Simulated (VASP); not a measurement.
# CsI in VASP: notebook, part 2 of 3

VASP 6.6.1.

## Step 3: Electric field gradients, LDA (zz strain of +2 %)

The input, INCAR:

```
ALGO = Normal ; EDIFF = 1E-8
ENCUT = 400 ; GGA = CA
GGA_COMPAT = F ; ISIF = 2
ISMEAR = -1 ; LASPH = T
LCHARG = F ; LEFG = T
LREAL = F ; LWAVE = F
NBANDS = 15 ; NELM = 120
PREC = Accurate ; SIGMA = 0.01
```

The input, KPOINTS:

```
k-points
0
Gamma
  7 7 7
```

The input, POSCAR:

```
CsI
1.0
    4.5667000000      0.0000000000      0.0000000000
    0.0000000000      4.5667000000      0.0000000000
    0.0000000000      0.0000000000      4.6580340000
Cs I
1 1
Direct
    0.0000000000      0.0000000000      0.0000000000
    0.5000000000      0.5000000000      0.5000000000
```

Potentials or basis: VASP PAW LDA potentials, release 64 (Cs_sv, I).

Launch:

```
$ cat potpaw_LDA.64/Cs_sv/POTCAR potpaw_LDA.64/I/POTCAR > POTCAR
$ mpirun -np 1 vasp_std > vasp.out
```

OUTCAR:

```text
EDIFF = 1E-8
   ENCUT = 400
   GGA = CA
   ISIF = 2
   ISMEAR = -1
   LASPH = T
   LREAL = F
   NELM = 120
   PREC = Accurate

 ion  position               nearest neighbor table
   1  0.000  0.000  0.000-
   2  0.500  0.500  0.500-

  LATTYP: Found a simple tetragonal cell.
 ALAT       =     4.5667000000
 C/A-ratio  =     1.0200000000

  Lattice vectors:

 A1 = (   4.5667000000,   0.0000000000,   0.0000000000)
 A2 = (   0.0000000000,   4.5667000000,   0.0000000000)
 A3 = (   0.0000000000,   0.0000000000,   4.6580340000)

Analysis of symmetry for initial positions (statically):
=====================================================================
 Subroutine PRICEL returns:
 Original cell was already a primitive cell.

 Routine SETGRP: Setting up the symmetry group for a
 simple tetragonal supercell.

 Subroutine GETGRP returns: Found 16 space group operations
 (whereof 16 operations were pure point group operations)
 out of a pool of 16 trial point group operations.

The static configuration has the point symmetry D_4h.

Analysis of symmetry for dynamics (positions and initial velocities):
=====================================================================
 Subroutine PRICEL returns:
 Original cell was already a primitive cell.

 Routine SETGRP: Setting up the symmetry group for a
 simple tetragonal supercell.

 Subroutine GETGRP returns: Found 16 space group operations
 (whereof 16 operations were pure point group operations)
 out of a pool of 16 trial point group operations.

The dynamic configuration has the point symmetry D_4h.

 Subroutine INISYM returns: Found 16 space group operations
[... 574 lines left out ...]
      7      -0.1300      2.00000
      8       0.4677      2.00000
      9       5.0738      0.00000
     10       5.7206      0.00000
     11       6.9255      0.00000
     12       7.2662      0.00000
     13       7.4407      0.00000
     14       8.5365      0.00000
     15       9.1791      0.00000

 [... further k-points ...]

------------------------ aborting loop because EDIFF is reached ----------------------------------------

  FORCE on cell =-STRESS in cart. coord.  units (eV):
  Direction    XX          YY          ZZ          XY          YZ          ZX
  --------------------------------------------------------------------------------------
  -------------------------------------------------------------------------------------
  Total       -0.8637174     -0.8637174     -1.0709545      0.0000000      0.0000000      0.0000000
  in kB      -14.2453998    -14.2453998    -17.6633863      0.0000000      0.0000000      0.0000000
  external PRESSURE =     -15.3847287 kB  Pullay stress =       0.0000000 kB

 VOLUME and BASIS-vectors are now :
 -----------------------------------------------------------------------------
  energy-cutoff  :      400.00
  volume of cell :       97.14
      direct lattice vectors                 reciprocal lattice vectors
     4.566700000  0.000000000  0.000000000     0.218976504  0.000000000  0.000000000
     0.000000000  4.566700000  0.000000000     0.000000000  0.218976504  0.000000000
     0.000000000  0.000000000  4.658034000     0.000000000  0.000000000  0.214682847

 POSITION                                       TOTAL-FORCE (eV/Angst)
 -----------------------------------------------------------------------------------
      0.00000      0.00000      0.00000         0.000000      0.000000      0.000000
      2.28335      2.28335      2.32902         0.000000      0.000000      0.000000
 -----------------------------------------------------------------------------------
    total drift:                                0.000000     -0.000000     -0.000000

  FREE ENERGIE OF THE ION-ELECTRON SYSTEM (eV)
  ---------------------------------------------------
  free  energy   TOTEN  =        -6.1238899001 eV

  energy  without entropy=       -6.1238899001  energy(sigma->0) =       -6.12388990

 Electric field gradients (V/A^2)
---------------------------------------------------------------------
 ion       V_xx      V_yy      V_zz      V_xy      V_xz      V_yz
---------------------------------------------------------------------
   1       3.589     3.589    -7.177     0.000    -0.000     0.000
   2      -6.370    -6.370    12.740     0.000    -0.000     0.000
---------------------------------------------------------------------

 Electric field gradients after diagonalization (V/A^2)
 (convention: |V_zz| > |V_xx| > |V_yy|)
----------------------------------------------------------------------
 ion       V_xx      V_yy      V_zz     asymmetry (V_yy - V_xx)/ V_zz
----------------------------------------------------------------------
   1       3.589     3.589    -7.177       0.000
   2      -6.370    -6.370    12.740       0.000
----------------------------------------------------------------------

           NMR quadrupolar parameters

 Cq : quadrupolar parameter    Cq=e*Q*V_zz/h
 eta: asymmetry parameters     (V_yy - V_xx)/ V_zz
 Q  : nuclear electric quadrupole moment in mb (millibarn)
----------------------------------------------------------------------
 ion       Cq(MHz)       eta       Q (mb)
----------------------------------------------------------------------
   1      -0.017       0.000       1.000
   2       0.031       0.000       1.000
----------------------------------------------------------------------
```

Wall time 45 s (1 thread of Intel Xeon 8259CL, shared host); peak memory 0.17 GiB.

Results:

```yaml
Free_energy: -6.1239 eV
Pressure: -1.5 GPa
Band_gap_on_the_k_mesh: 3.46 eV (least direct gap 3.53 eV)
Largest_electric_field_gradient_by_atom: Cs -7.2; I +12.7 V/Å²
```

Electric field gradients, principal values (V/Å²):
```csv
atom,least,middle,greatest (by size)
1 Cs,3.589,3.589,-7.177
2 I,-6.370,-6.370,12.740
```

Caveat: the cell differs from its parent crystal (zz strain of +2 %); without QUAD_EFG the Cq values of the log hold for a quadrupole moment of 1 mb, not for the nuclei; spin-orbit coupling is left out, which moves the levels of the heavy elements; an odd mesh through Γ misses points on the zone boundary, where band edges can lie.

## Step 4: Electric field gradients, LDA (equal xx and yy strain of +2 %)

The input, INCAR:

```
PREC     = Accurate       # precision mode
ENCUT    = 400            # plane-wave cutoff, eV
EDIFF    = 1E-8           # SCF threshold, eV
ISMEAR   = -1             # smearing method
SIGMA    = 0.01           # smearing width, eV
LREAL    = F              # projectors in reciprocal space
LASPH    = T              # aspherical terms in the spheres
NELM     = 120            # most SCF steps
ALGO     = Normal         # electronic algorithm
ISIF     = 2              # what is computed and relaxed
LWAVE    = F              # write WAVECAR
LCHARG   = F              # write CHGCAR
GGA      = CA             # functional
LEFG     = T            
NBANDS   = 15             # bands
GGA_COMPAT= F
```

The input, KPOINTS:

```
Automatic mesh
0
Gamma
  7 7 7
```

The input, POSCAR:

```
CsI
1.0
    4.6580340000      0.0000000000      0.0000000000
    0.0000000000      4.6580340000      0.0000000000
    0.0000000000      0.0000000000      4.5667000000
Cs I
1 1
Direct
    0.0000000000      0.0000000000      0.0000000000
    0.5000000000      0.5000000000      0.5000000000
```

Potentials or basis: VASP PAW LDA potentials, release 64 (Cs_sv, I).

Launch:

```
$ cat potpaw_LDA.64/Cs_sv/POTCAR potpaw_LDA.64/I/POTCAR > POTCAR
$ mpirun -np 1 vasp_std > vasp.out
```

OUTCAR:

```text
PREC = Accurate
   ENCUT = 400
   EDIFF = 1E-8
   ISMEAR = -1
   LREAL = F
   LASPH = T
   NELM = 120
   ISIF = 2
   GGA = CA

 ion  position               nearest neighbor table
   1  0.000  0.000  0.000-
   2  0.500  0.500  0.500-

  LATTYP: Found a simple tetragonal cell.
 ALAT       =     4.6580340000
 C/A-ratio  =     0.9803921569

  Lattice vectors:

 A1 = (   4.6580340000,   0.0000000000,   0.0000000000)
 A2 = (   0.0000000000,   4.6580340000,   0.0000000000)
 A3 = (   0.0000000000,   0.0000000000,   4.5667000000)

Analysis of symmetry for initial positions (statically):
=====================================================================
 Subroutine PRICEL returns:
 Original cell was already a primitive cell.

 Routine SETGRP: Setting up the symmetry group for a
 simple tetragonal supercell.

 Subroutine GETGRP returns: Found 16 space group operations
 (whereof 16 operations were pure point group operations)
 out of a pool of 16 trial point group operations.

The static configuration has the point symmetry D_4h.

Analysis of symmetry for dynamics (positions and initial velocities):
=====================================================================
 Subroutine PRICEL returns:
 Original cell was already a primitive cell.

 Routine SETGRP: Setting up the symmetry group for a
 simple tetragonal supercell.

 Subroutine GETGRP returns: Found 16 space group operations
 (whereof 16 operations were pure point group operations)
 out of a pool of 16 trial point group operations.

The dynamic configuration has the point symmetry D_4h.

 Subroutine INISYM returns: Found 16 space group operations
 (whereof 16 operations are pure point group operations),
 and found     1 'primitive' translations

----------------------------------------------------------------------------------------

                                     Primitive cell

  volume of cell :      99.0850

  direct lattice vectors                    reciprocal lattice vectors
     4.658034000  0.000000000  0.000000000     0.214682847  0.000000000  0.000000000
     0.000000000  4.658034000  0.000000000     0.000000000  0.214682847  0.000000000
     0.000000000  0.000000000  4.566700000     0.000000000  0.000000000  0.218976504

  length of vectors
     4.658034000  4.658034000  4.566700000     0.214682847  0.214682847  0.218976504

  position of ions in fractional coordinates (direct lattice)
     0.000000000  0.000000000  0.000000000
     0.500000000  0.500000000  0.500000000

  ion indices of the primitive-cell ions
   primitive index   ion index
                 1           1
                 2           2

----------------------------------------------------------------------------------------

 KPOINTS: Automatic mesh

Automatic generation of k-mesh.
 Grid dimensions read from file:
 generate k-points for:    7    7    7

 Generating k-lattice:

  Cartesian coordinates                     Fractional coordinates (reciprocal lattice)
[... 78 lines left out ...]
   IMIX   =      4    mixing-type and parameters
     AMIX     =   0.40;   BMIX     =  1.00
     AMIX_MAG =   1.60;   BMIX_MAG =  1.00
  volume/ion in A,a.u.               =      49.54       334.33
  Fermi-wavevector in a.u.,A,eV,Ry     =   0.891481  1.684655 10.813079  0.794739
  Thomas-Fermi vector in A             =   2.013307
   LORBIT       =      0    0 simple, 1 ext, 2 COOP (PROOUT), +10 PAW based schemes
   GGA     = CA    functional components
   LHFCALC =     F    Hartree Fock is set to
   AEXX    =    0.0000 exact exchange contribution
   IVDW    =     0    specifies the selected vdW correction
   LEPSILON=     F    determine dielectric tensor
   LRPA    =     F    only Hartree local field effects (RPA)
 non-spin polarized calculation
  energy-cutoff  :      400.00
  volume of cell :       99.08
 maximum number of plane-waves:      1823
   NGX = 15   NGY = 15   NGZ = 15

 number of electron      16.0000005 magnetization

 Free energy of the ion-electron system (eV)
  ---------------------------------------------------
  ext. energy  EPLUGINS =         0.00000000
  ---------------------------------------------------
  free energy    TOTEN  =        -6.10439002 eV

  energy without entropy =       -6.10439002  energy(sigma->0) =       -6.10439002

 E-fermi :   0.6631     XC(G=0):  -7.9225

 val. band max:        0.4527324780   @ k =   0.4286   0.4286   0.0000
 cond. band min:       3.8277556529   @ k =   0.0000   0.0000   0.0000
 fundamental gap:      3.3750231749
 Fermi energy:         0.6631455159

 k-point     1 :       0.0000    0.0000    0.0000
  band No.  band energies     occupation
      1     -19.9639      2.00000
      2     -10.2415      2.00000
      3      -6.6723      2.00000
      4      -6.6723      2.00000
      5      -6.6502      2.00000
      6       0.2963      2.00000
      7       0.2963      2.00000
      8       0.3836      2.00000
      9       3.8278      0.00000
     10       4.4160      0.00000
     11       4.4683      0.00000
     12       7.9102      0.00000
     13       8.0581      0.00000
     14       8.0581      0.00000
[... 401 lines left out ...]
      2     -10.1546      2.00000
      3      -6.9126      2.00000
      4      -6.8532      2.00000
      5      -6.5924      2.00000
      6      -0.6670      2.00000
      7      -0.2242      2.00000
      8       0.2886      2.00000
      9       5.0059      0.00000
     10       5.5132      0.00000
     11       6.7105      0.00000
     12       7.0615      0.00000
     13       7.2586      0.00000
     14       8.3843      0.00000
     15       9.1263      0.00000

 [... further k-points ...]

------------------------ aborting loop because EDIFF is reached ----------------------------------------

  FORCE on cell =-STRESS in cart. coord.  units (eV):
  Direction    XX          YY          ZZ          XY          YZ          ZX
  --------------------------------------------------------------------------------------
  -------------------------------------------------------------------------------------
  Total       -1.1150155     -1.1150155     -0.9066191      0.0000000      0.0000000     -0.0000000
  in kB      -18.0295006    -18.0295006    -14.6597863      0.0000000      0.0000000     -0.0000000
  external PRESSURE =     -16.9062625 kB  Pullay stress =       0.0000000 kB

 VOLUME and BASIS-vectors are now :
 -----------------------------------------------------------------------------
  energy-cutoff  :      400.00
  volume of cell :       99.08
      direct lattice vectors                 reciprocal lattice vectors
     4.658034000  0.000000000  0.000000000     0.214682847  0.000000000  0.000000000
     0.000000000  4.658034000  0.000000000     0.000000000  0.214682847  0.000000000
     0.000000000  0.000000000  4.566700000     0.000000000  0.000000000  0.218976504

 POSITION                                       TOTAL-FORCE (eV/Angst)
 -----------------------------------------------------------------------------------
      0.00000      0.00000      0.00000         0.000000      0.000000      0.000000
      2.32902      2.32902      2.28335         0.000000      0.000000      0.000000
 -----------------------------------------------------------------------------------
    total drift:                                0.000000     -0.000000     -0.000000

  FREE ENERGIE OF THE ION-ELECTRON SYSTEM (eV)
  ---------------------------------------------------
  free  energy   TOTEN  =        -6.1043900225 eV

  energy  without entropy=       -6.1043900225  energy(sigma->0) =       -6.10439002

 Electric field gradients (V/A^2)
---------------------------------------------------------------------
 ion       V_xx      V_yy      V_zz      V_xy      V_xz      V_yz
---------------------------------------------------------------------
   1      -3.535    -3.535     7.071     0.000    -0.000    -0.000
   2       6.393     6.393   -12.786     0.000    -0.000     0.000
---------------------------------------------------------------------

 Electric field gradients after diagonalization (V/A^2)
 (convention: |V_zz| > |V_xx| > |V_yy|)
----------------------------------------------------------------------
 ion       V_xx      V_yy      V_zz     asymmetry (V_yy - V_xx)/ V_zz
----------------------------------------------------------------------
   1      -3.535    -3.535     7.071       0.000
   2       6.393     6.393   -12.786       0.000
----------------------------------------------------------------------

           NMR quadrupolar parameters

 Cq : quadrupolar parameter    Cq=e*Q*V_zz/h
 eta: asymmetry parameters     (V_yy - V_xx)/ V_zz
 Q  : nuclear electric quadrupole moment in mb (millibarn)
----------------------------------------------------------------------
 ion       Cq(MHz)       eta       Q (mb)
----------------------------------------------------------------------
   1       0.017       0.000       1.000
   2      -0.031       0.000       1.000
----------------------------------------------------------------------
```

It took 39 s on 1 thread of Intel Xeon 8259CL, shared host; peak memory 0.17 GiB.

What came out:

* Free energy: -6.1044 eV
* Pressure: -1.7 GPa
* Band gap on the k mesh: 3.38 eV (least direct gap 3.44 eV)
* Largest electric field gradient by atom: Cs +7.1; I -12.8 V/Å²

Stress tensor (GPa, compression positive):
```
-1.80  0.00  0.00
 0.00 -1.80  0.00
 0.00  0.00 -1.47
```

Levels at points of the mesh, in eV from the valence-band top:
```
           k point  band 4  band 5  band 6  band 7  band 8  band 9  band 10  band 11  band 12  band 13
(0.00, 0.00, 0.00)   -7.12   -7.10   -0.16   -0.16   -0.07    3.38     3.96     4.02     7.46     7.61
```

Electric field gradients, principal values (V/Å²):
| atom | least | middle | greatest (by size) |
| --- | --- | --- | --- |
| 1 Cs | -3.535 | -3.535 | 7.071 |
| 2 I | 6.393 | 6.393 | -12.786 |

Caveat: the cell differs from its parent crystal (equal xx and yy strain of +2 %); without QUAD_EFG the Cq values of the log hold for a quadrupole moment of 1 mb, not for the nuclei; spin-orbit coupling is left out, which moves the levels of the heavy elements; an odd mesh through Γ misses points on the zone boundary, where band edges can lie.

(Part 2 of 3 ends here.)
